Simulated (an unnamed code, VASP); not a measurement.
**N: VASP beside the unnamed code**

```
N
1.0
    15.00000    0.00000    0.00000
     0.00000   15.50000    0.00000
     0.00000    0.00000   16.00000
N
2
Cartesian
  7.5279 7.7347 7.4498
  7.4721 7.7653 8.5502
```

Alike in both runs: functional PBE; dispersion D3(BJ); k mesh 1 × 1 × 1; occupations gaussian, width 0.005 eV; no spin polarisation.

The unnamed code relaxed the structure, and its values are those at the end. VASP's run is a single point on that final structure, the one shown.

|  | VASP | unnamed code |
| --- | --- | --- |
| version | VASP 6.6.1 | unnamed code |
| potentials or method | VASP PAW PBE potentials, release 64 (N_h) | scalar-relativistic, plane waves, PAW |
| plane-wave cutoff (eV) | 1000 | 420 |
| valence electrons in the cell | 10 | 10 |

```tsv
	VASP	unnamed code	unnamed code less VASP
gap on the k mesh at the Fermi level (eV)	8.25	8.24	-0.011
rms of the force components (eV/Å)	0.041	0.001	-0.0400
```
